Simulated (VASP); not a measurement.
# AlN in VASP: single point with PBE+D3(BJ)

Aim: the single point of AlN with PBE+D3(BJ).

Program: VASP 6.6.1. These are calculated values, not measurements. Logs are shortened: lines on timing, memory, paths and dates and some standing lists are left out, and cuts for length are marked.

**1. The cell of the first run**

The cell holds a slab with vacuum, 4 atoms: a = 3.121 Å, b = 3.121 Å, c = 17.500 Å, α = 90.00°, β = 90.00°, γ = 120.00°.

**2. Single point, PBE+D3(BJ)**

Input file INCAR:

```
SYSTEM = AlN
ALGO     = Normal         ! electronic algorithm
DIPOL    = 0.5 0.5 0.377
EDIFF    = 1E-6           ! SCF threshold, eV
ENCUT    = 520            ! plane-wave cutoff, eV
GGA      = PE             ! functional
GGA_COMPAT= .False.      
IDIPOL   = 3            
ISIF     = 2              ! what is computed and relaxed
ISMEAR   = 0              ! smearing method
ISYM     = 0            
IVDW     = 12             ! dispersion correction
LASPH    = .True.         ! aspherical terms in the spheres
LCHARG   = .True.         ! write CHGCAR
LDIPOL   = .True.       
LELF     = .True.         ! ELF
LREAL    = .False.        ! projectors in reciprocal space
LVACPOTAV= .True.       
LVHAR    = .True.       
LWAVE    = .False.        ! write WAVECAR
NBANDS   = 16             ! bands
NELM     = 120            ! most SCF steps
NELMDL   = -8           
PREC     = Accurate       ! precision mode
SIGMA    = 0.05           ! smearing width, eV
```

Input file KPOINTS:

```
Automatic mesh
0
Gamma
  9 9 1
  0.5 0.5 0
```

Input file POSCAR:

```
AlN
1.0
    3.1210849957      0.0000000000      0.0000000000
   -1.5605424979      2.7029388937      0.0000000000
    0.0000000000      0.0000000000     17.5000000000
Al N
2 2
Direct
    0.3333333333      0.6666666667      0.2571428571
    0.3333333333      1.1666666667      0.4971428571
    0.6666666667      0.3333333333      0.2571428571
    0.6666666667      0.8333333333      0.4971428571
```

Potentials or basis: VASP PAW PBE potentials, release 64 (Al, N).

Run with:

```bash
> cat potpaw_PBE.64/Al/POTCAR potpaw_PBE.64/N/POTCAR > POTCAR
> mpirun -np 1 vasp_std > vasp.out
```

OUTCAR:

```text
SYSTEM = AlN
   EDIFF = 1E-6
   ENCUT = 520
   GGA = PE
   ISIF = 2
   ISMEAR = 0
   ISYM = 0
   IVDW = 12
   LASPH = .True.
   LREAL = .False.
   NELM = 120
   NELMDL = -8
   PREC = Accurate
 IVDW          = 12

 ion  position               nearest neighbor table
   1  0.333  0.667  0.257-   3 1.80   3 1.80   3 1.80
   2  0.333  0.167  0.497-   4 1.80   4 1.80   4 1.80
   3  0.667  0.333  0.257-   1 1.80   1 1.80   1 1.80
   4  0.667  0.833  0.497-   2 1.80   2 1.80   2 1.80

IMPORTANT INFORMATION: All symmetrisations will be switched off!
NOSYMM: (Re-)initialisation of all symmetry stuff for point group C_1.

----------------------------------------------------------------------------------------

                                     Primitive cell

  volume of cell :     147.6318

  direct lattice vectors                    reciprocal lattice vectors
     3.121084996  0.000000000  0.000000000     0.320401399  0.184983834  0.000000000
    -1.560542498  2.702938894  0.000000000     0.000000000  0.369967668  0.000000000
     0.000000000  0.000000000 17.500000000     0.000000000  0.000000000  0.057142857

  length of vectors
     3.121084996  3.121084996 17.500000000     0.369967668  0.369967668  0.057142857

  position of ions in fractional coordinates (direct lattice)
     0.333333333  0.666666667  0.257142857
     0.333333333  0.166666667  0.497142857
     0.666666667  0.333333333  0.257142857
     0.666666667  0.833333333  0.497142857

  ion indices of the primitive-cell ions
   primitive index   ion index
                 1           1
                 2           2
                 3           3
                 4           4

----------------------------------------------------------------------------------------

 KPOINTS: Automatic mesh

Automatic generation of k-mesh.
 Grid dimensions read from file:
 generate k-points for:    9    9    1

 Generating k-lattice:

  Cartesian coordinates                     Fractional coordinates (reciprocal lattice)
     0.035600155  0.020553759  0.000000000     0.111111111  0.000000000  0.000000000
     0.000000000  0.041107519  0.000000000     0.000000000  0.111111111  0.000000000
     0.000000000  0.000000000  0.057142857     0.000000000  0.000000000  1.000000000

  Length of vectors
     0.041107519  0.041107519  0.057142857

  Shift w.r.t. Gamma in fractional coordinates (k-lattice)
     0.500000000  0.500000000  0.000000000

 Subroutine IBZKPT returns following result:
 ===========================================

[... 55 lines left out ...]
   POTIM  = 0.5000    time-step for ionic-motion
   TEBEG  =    0.0;   TEEND  =   0.0 temperature during run
   PSTRESS=    0.0 pullay stress
   NELECT =      16.0000    total number of electrons
   NUPDOWN=      -1.0000    fix difference up-down
   EMIN   =  10.00;   EMAX   =-10.00  energy-range for DOS
   EFERMI =   0.00;   METHOD = LEGACY
   ISMEAR =     0;   SIGMA  =   0.05  broadening in eV -4-tet -1-fermi 0-gaus
   EFERMI_NEDOS =   21; number of points for ismear=-14 and -15
   IALGO  =     38    algorithm
   IMIX   =      4    mixing-type and parameters
     AMIX     =   0.40;   BMIX     =  1.00
     AMIX_MAG =   1.60;   BMIX_MAG =  1.00
  volume/ion in A,a.u.               =      36.91       249.07
  Fermi-wavevector in a.u.,A,eV,Ry     =   0.780527  1.474983  8.288984  0.609223
  Thomas-Fermi vector in A             =   1.883857
   LORBIT       =      0    0 simple, 1 ext, 2 COOP (PROOUT), +10 PAW based schemes
   GGA     = PE    functional components
   LHFCALC =     F    Hartree Fock is set to
   AEXX    =    0.0000 exact exchange contribution
   IVDW    =    12    specifies the selected vdW correction
   LEPSILON=     F    determine dielectric tensor
   LRPA    =     F    only Hartree local field effects (RPA)
 non-spin polarized calculation
 Gauss-broadening in eV      SIGMA  =   0.05
  energy-cutoff  :      520.00
  volume of cell :      147.63
 maximum number of plane-waves:      4006
   NGX = 11   NGY = 11   NGZ = 65

 dipolmoment           0.000000      0.000000     -0.000100 electrons x Angstroem

 number of electron      15.9999999 magnetization

 dipolmoment           0.000000      0.000000      0.000029 electrons x Angstroem

 Free energy of the ion-electron system (eV)
  ---------------------------------------------------
  ext. energy  EPLUGINS =         0.00000000
  ---------------------------------------------------
  free energy    TOTEN  =       -27.75791163 eV

  energy without entropy =      -27.75791163  energy(sigma->0) =      -27.75791163

 E-fermi :  -1.8092     XC(G=0):  -4.3203

 val. band max:       -2.0737993698   @ k =   0.3889   0.2778   0.0000
 cond. band min:       0.5690725354   @ k =   0.0000  -0.0556   0.0000
 fundamental gap:      2.6428719052
 Fermi energy:        -1.8092044883

 k-point     1 :       0.0556    0.0556    0.0000
  band No.  band energies     occupation
      1     -15.7161      2.00000
      2     -15.6804      2.00000
      3      -4.5501      2.00000
      4      -3.9535      2.00000
      5      -3.3132      2.00000
      6      -3.2830      2.00000
[... 433 lines left out ...]
      3      -6.8800      2.00000
      4      -6.8776      2.00000
      5      -3.6670      2.00000
      6      -3.6575      2.00000
[... 8 lines left out ...]
     15       7.4622      0.00000
     16       7.7178      0.00000

 [... further k-points ...]

------------------------ aborting loop because EDIFF is reached ----------------------------------------

 Edisp (eV)   -0.47747

 E8    (eV) :    -0.1902

  FORCE on cell =-STRESS in cart. coord.  units (eV):
  Direction    XX          YY          ZZ          XY          YZ          ZX
  --------------------------------------------------------------------------------------
  -------------------------------------------------------------------------------------
  Total      -0.11036    -0.05079    -0.48431    -0.05159    -0.00000    -0.00000
  in kB      -1.19772    -0.55118    -5.25595    -0.55993    -0.00001    -0.00001
  external pressure =       -2.33 kB  Pullay stress =        0.00 kB

 VOLUME and BASIS-vectors are now :
 -----------------------------------------------------------------------------
  energy-cutoff  :      520.00
  volume of cell :      147.63
      direct lattice vectors                 reciprocal lattice vectors
     3.121084996  0.000000000  0.000000000     0.320401399  0.184983834  0.000000000
    -1.560542498  2.702938894  0.000000000     0.000000000  0.369967668  0.000000000
     0.000000000  0.000000000 17.500000000     0.000000000  0.000000000  0.057142857

 POSITION                                       TOTAL-FORCE (eV/Angst)
 -----------------------------------------------------------------------------------
     -0.00000      1.80196      4.50000         0.009956      0.005748      0.108448
      0.78027      0.45049      8.70000         0.009956      0.005748     -0.108408
      1.56054      0.90098      4.50000        -0.009956     -0.005748     -0.000701
      0.78027      2.25245      8.70000        -0.009956     -0.005748      0.000660
 -----------------------------------------------------------------------------------
    total drift:                                0.000077      0.000050      0.000007

  FREE ENERGIE OF THE ION-ELECTRON SYSTEM (eV)
  ---------------------------------------------------
  free  energy   TOTEN  =       -28.2353842519 eV

  energy  without entropy=      -28.2353842519  energy(sigma->0) =      -28.23538425

 vacuum level on the upper side and lower side of the slab         3.221         3.221
```

stdout:

```text
POSCAR found type information on POSCAR AlN
 POSCAR found :  2 types and       4 ions
 scaLAPACK will be used
 LDA part: xc-table for (Slater+PW92), standard interpolation
 POSCAR, INCAR and KPOINTS ok, starting setup
 FFT: planning ... GRIDC
 FFT: planning ... GRID_SOFT
 FFT: planning ... GRID
 WAVECAR not read
 entering main loop
 -----------------------------------------------------------------------------
|                                                                             |
|           W    W    AA    RRRRR   N    N  II  N    N   GGGG   !!!           |
|           W    W   A  A   R    R  NN   N  II  NN   N  G    G  !!!           |
|           W    W  A    A  R    R  N N  N  II  N N  N  G       !!!           |
|           W WW W  AAAAAA  RRRRR   N  N N  II  N  N N  G  GGG   !            |
|           WW  WW  A    A  R   R   N   NN  II  N   NN  G    G                |
|           W    W  A    A  R    R  N    N  II  N    N   GGGG   !!!           |
|                                                                             |
|     Did not find any points to average over, which means that no vacuum     |
|     field-free region was found. Please increase the size of  your cell     |
|     in the dimension of the dipole correction to obtain accurate            |
|     workfunction values.                                                    |
|                                                                             |
 -----------------------------------------------------------------------------
```

Run time: 11 min. Hardware: 1 thread of Intel Xeon 8481C, shared host; peak memory 0.44 GiB.

What came out:

```yaml
Free_energy: -28.2354 eV
Largest_force: 0.109 eV/Å
Band_gap_on_the_k_mesh: 2.64 eV (least direct gap 3.40 eV)
Dispersion_energy_per_atom: -0.119 eV
```

Forces on the atoms (eV/Å):
```
Al   0.010  0.006  0.108
Al   0.010  0.006 -0.108
N   -0.010 -0.006 -0.001
N   -0.010 -0.006  0.001
```

Levels at points of the mesh, in eV from the valence-band top:
```csv
k point,band 5,band 6,band 7,band 8,band 9,band 10,band 11,band 12
"(0.50, 0.50, 0.00)",-1.47,-1.47,-0.33,-0.33,5.17,5.17,6.27,6.27
"(0.50, 0.00, 0.00)",-1.48,-1.46,-0.46,-0.19,4.67,5.82,5.93,6.55
"(0.00, 0.50, 0.00)",-1.47,-1.47,-0.33,-0.33,5.17,5.17,6.27,6.27
```
